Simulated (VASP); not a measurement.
# TiB2 (AlB2 type) (P6/mmm) in VASP: further runs

The runs below take TiB2 (AlB2 type) through single point, with PBE.

All numbers are computed with VASP 6.6.1; they aren't measurements. Logs are shortened: lines on timing, memory, paths and dates and some standing lists are left out, and cuts for length are marked.

## Step 1: The cell of the first run

It takes space group P6/mmm (No. 191, hexagonal). The conventional cell has a = 2.750 Å, b = 2.750 Å, c = 2.821 Å, α = 90.00°, β = 90.00°, γ = 120.00°. Within 2.8 Å of Ti (site symmetry 6/mmm) lie 12 B at 2.12 Å and 6 Ti at 2.75 Å. B (site symmetry -6m2) has 3 B at 1.59 Å within 2.1 Å.

## Step 2: Single point, PBE

The input, INCAR:

```
PREC = Accurate
ENCUT = 520
EDIFF = 1E-7
ISMEAR = -1
SIGMA = 0.08
LREAL = False
LASPH = True
NELM = 60
ALGO = Normal
ISIF = 2
LWAVE = False
LCHARG = False
GGA = PE
NBANDS = 16
```

The input, KPOINTS:

```
Automatic mesh
0
Gamma
  11 11 9
```

The input, POSCAR:

```
TiB2
1.0
    2.7503831183      0.0000000000      0.0000000000
   -1.3751915591      2.3819016506      0.0000000000
    0.0000000000      0.0000000000      2.8214042360
Ti B
1 2
Direct
    0.0000000000      0.0000000000      0.0000000000
    0.3333333333      0.6666666667      0.5000000000
    0.6666666667      0.3333333333      0.5000000000
```

Potentials or basis: VASP PAW PBE potentials, release 64 (Ti_sv, B).

On the command line:

```
> cat potpaw_PBE.64/Ti_sv/POTCAR potpaw_PBE.64/B/POTCAR > POTCAR
> mpirun -np 1 vasp_std > vasp.out
```

OUTCAR:

```text
PREC = Accurate
   ENCUT = 520
   EDIFF = 1E-7
   ISMEAR = -1
   LREAL = False
   LASPH = True
   NELM = 60
   ISIF = 2
   GGA = PE

 ion  position               nearest neighbor table
   1  0.000  0.000  0.000-   2 2.12   3 2.12   2 2.12   3 2.12   2 2.12   2 2.12   3 2.12   3 2.12
                             3 2.12   3 2.12   2 2.12   2 2.12
   2  0.333  0.667  0.500-   3 1.59   3 1.59   3 1.59   1 2.12   1 2.12   1 2.12   1 2.12   1 2.12
                             1 2.12
   3  0.667  0.333  0.500-   2 1.59   2 1.59   2 1.59   1 2.12   1 2.12   1 2.12   1 2.12   1 2.12
                             1 2.12

  LATTYP: Found a hexagonal cell.
 ALAT       =     2.7503831183
 C/A-ratio  =     1.0258222635

  Lattice vectors:

 A1 = (   2.7503831183,   0.0000000000,   0.0000000000)
 A2 = (  -1.3751915591,   2.3819016506,   0.0000000000)
 A3 = (   0.0000000000,   0.0000000000,   2.8214042360)

Analysis of symmetry for initial positions (statically):
=====================================================================
 Subroutine PRICEL returns:
 Original cell was already a primitive cell.

 Routine SETGRP: Setting up the symmetry group for a
 hexagonal supercell.

 Subroutine GETGRP returns: Found 24 space group operations
 (whereof 24 operations were pure point group operations)
 out of a pool of 24 trial point group operations.

The static configuration has the point symmetry D_6h.

Analysis of symmetry for dynamics (positions and initial velocities):
=====================================================================
 Subroutine PRICEL returns:
 Original cell was already a primitive cell.

 Routine SETGRP: Setting up the symmetry group for a
 hexagonal supercell.

 Subroutine GETGRP returns: Found 24 space group operations
 (whereof 24 operations were pure point group operations)
 out of a pool of 24 trial point group operations.

The dynamic configuration has the point symmetry D_6h.

 Subroutine INISYM returns: Found 24 space group operations
 (whereof 24 operations are pure point group operations),
 and found     1 'primitive' translations

----------------------------------------------------------------------------------------

                                     Primitive cell
[... 83 lines left out ...]
 SYSTEM =  unknown system
   PREC   = accura    normal or accurate (medium, high low for compatibility)
   ISTART =      0    job   : 0-new  1-cont  2-samecut
   ICHARG =      2    charge: 1-file 2-atom 10-const
   ISPIN  =      1    spin polarized calculation?
   LNONCOLLINEAR =      F non collinear calculations
   LSORBIT =      F    spin-orbit coupling
   LASPH  =      T    aspherical Exc in radial PAW
   ENCUT  =  520.0 eV  38.22 Ry    6.18 a.u.   5.11  5.11  5.25*2*pi/ulx,y,z
   NELM   =     60;   NELMIN=  2; NELMDL= -5     # of ELM steps
   EDIFF  = 0.1E-06   stopping-criterion for ELM
   LREAL  =      F    real-space projection
   EDIFFG = 0.1E-05   stopping-criterion for IOM
   NSW    =      0    number of steps for IOM
   IBRION =     -1    ionic relax: 0-MD 1-quasi-New 2-CG
   NFREE  =      0    steps in history (QN), initial steepest desc. (CG)
   ISIF   =      2    stress and relaxation
   ISYM   =      2    0-nonsym 1-usesym 2-fastsym
   POTIM  = 0.5000    time-step for ionic-motion
   TEBEG  =    0.0;   TEEND  =   0.0 temperature during run
   PSTRESS=    0.0 pullay stress
   NELECT =      18.0000    total number of electrons
   NUPDOWN=      -1.0000    fix difference up-down
   EMIN   =  10.00;   EMAX   =-10.00  energy-range for DOS
   EFERMI =   0.00;   METHOD = LEGACY
   ISMEAR =    -1;   SIGMA  =   0.08  broadening in eV -4-tet -1-fermi 0-gaus
   EFERMI_NEDOS =   21; number of points for ismear=-14 and -15
   IALGO  =     38    algorithm
   IMIX   =      4    mixing-type and parameters
     AMIX     =   0.40;   BMIX     =  1.00
     AMIX_MAG =   1.60;   BMIX_MAG =  1.00
  volume/ion in A,a.u.               =       6.16        41.58
  Fermi-wavevector in a.u.,A,eV,Ry     =   1.622700  3.066458 35.826250  2.633155
  Thomas-Fermi vector in A             =   2.716270
   LORBIT       =      0    0 simple, 1 ext, 2 COOP (PROOUT), +10 PAW based schemes
   GGA     = PE    functional components
   LHFCALC =     F    Hartree Fock is set to
   AEXX    =    0.0000 exact exchange contribution
   IVDW    =     0    specifies the selected vdW correction
   LEPSILON=     F    determine dielectric tensor
   LRPA    =     F    only Hartree local field effects (RPA)
 non-spin polarized calculation
  energy-cutoff  :      520.00
  volume of cell :       18.48
 maximum number of plane-waves:       504
   NGX = 11   NGY = 11   NGZ = 11

 number of electron      17.9999999 magnetization

 Free energy of the ion-electron system (eV)
  ---------------------------------------------------
  ext. energy  EPLUGINS =         0.00000000
  ---------------------------------------------------
  free energy    TOTEN  =       -21.75824117 eV

  energy without entropy =      -21.75219811  energy(sigma->0) =      -21.75521964

 E-fermi :  13.8719     XC(G=0): -14.4379

 val. band max:       13.8080747596   @ k =   0.0909   0.0000   0.3333
 cond. band min:      13.8734883466   @ k =   0.0909   0.0000   0.4444
 fundamental gap:      0.0654135870
 Fermi energy:        13.8719121977

 k-point     1 :       0.0000    0.0000    0.0000
  band No.  band energies     occupation
      1     -42.1618      2.00000
      2     -18.5068      2.00000
      3     -17.9724      2.00000
      4     -17.9724      2.00000
      5      -1.1088      2.00000
      6      10.2347      2.00000
[... 433 lines left out ...]
      3     -18.4817      2.00000
      4     -18.1079      2.00000
      5       0.4611      2.00000
      6       8.0315      2.00000
[... 8 lines left out ...]
     15      25.0931      0.00000
     16      26.0203      0.00000

 [... further k-points ...]
[... 5 lines left out ...]
  --------------------------------------------------------------------------------------
  -------------------------------------------------------------------------------------
  Total       17.8800748     17.8800748     17.8327372      0.0000000     -0.0000000      0.0000000
  in kB     1549.8782413   1549.8782413   1545.7749243      0.0000000     -0.0000000      0.0000000
  external PRESSURE =    1548.5104690 kB  Pullay stress =       0.0000000 kB

 VOLUME and BASIS-vectors are now :
 -----------------------------------------------------------------------------
  energy-cutoff  :      520.00
  volume of cell :       18.48
      direct lattice vectors                 reciprocal lattice vectors
     2.750383118  0.000000000  0.000000000     0.363585710  0.209916308  0.000000000
    -1.375191559  2.381901651  0.000000000     0.000000000  0.419832616  0.000000000
     0.000000000  0.000000000  2.821404236     0.000000000  0.000000000  0.354433437

 POSITION                                       TOTAL-FORCE (eV/Angst)
 -----------------------------------------------------------------------------------
      0.00000      0.00000      0.00000        -0.000000      0.000000      0.000000
     -0.00000      1.58793      1.41070        -0.000000      0.000000      0.000000
      1.37519      0.79397      1.41070         0.000000      0.000000      0.000000
 -----------------------------------------------------------------------------------
    total drift:                               -0.000000      0.000000      0.000000

  FREE ENERGIE OF THE ION-ELECTRON SYSTEM (eV)
  ---------------------------------------------------
  free  energy   TOTEN  =       -21.7582411659 eV

  energy  without entropy=      -21.7521981091  energy(sigma->0) =      -21.75521964
```

OSZICAR:

```text
N       E                     dE             d eps       ncg     rms          rms(c)
DAV:   1     0.126894558675E+03    0.12689E+03   -0.90154E+03  2560   0.138E+03
DAV:   2    -0.207613421837E+02   -0.14766E+03   -0.14176E+03  2824   0.358E+02
DAV:   3    -0.270879325772E+02   -0.63266E+01   -0.62800E+01  3496   0.732E+01
DAV:   4    -0.272297265252E+02   -0.14179E+00   -0.14174E+00  3224   0.954E+00
DAV:   5    -0.272337879913E+02   -0.40615E-02   -0.40614E-02  3464   0.130E+00    0.288E+01
DAV:   6    -0.216839656623E+02    0.55498E+01   -0.15327E+01  3816   0.563E+01    0.830E+00
DAV:   7    -0.217161652373E+02   -0.32200E-01   -0.86302E-01  2800   0.856E+00    0.606E+00
DAV:   8    -0.217572185390E+02   -0.41053E-01   -0.20192E-01  4032   0.495E+00    0.986E-01
DAV:   9    -0.217589653618E+02   -0.17468E-02   -0.75191E-03  2760   0.976E-01    0.187E-01
DAV:  10    -0.217582868125E+02    0.67855E-03   -0.15288E-03  3256   0.390E-01    0.805E-02
DAV:  11    -0.217582323758E+02    0.54437E-04   -0.25723E-04  2784   0.210E-01    0.112E-01
DAV:  12    -0.217582405921E+02   -0.82163E-05   -0.57920E-05  2968   0.861E-02    0.139E-02
DAV:  13    -0.217582410822E+02   -0.49009E-06   -0.52268E-06  3512   0.256E-02    0.540E-03
DAV:  14    -0.217582411659E+02   -0.83693E-07   -0.75057E-07  3032   0.126E-02
   1 F= -.21758241E+02 E0= -.21755220E+02  d E =-.604306E-02
```

Run time: 15 s. Hardware: 1 thread of Intel Xeon 6975P-C, shared host; peak memory 0.15 GiB.

What came out:

```
Free energy            : -21.7582 eV
Pressure               : 154.9 GPa
Band gap on the k mesh : zero (band 9 reaches 14.67 eV, above the bottom of band 10 at 13.44 eV)
```

[end of part 1 of 2]
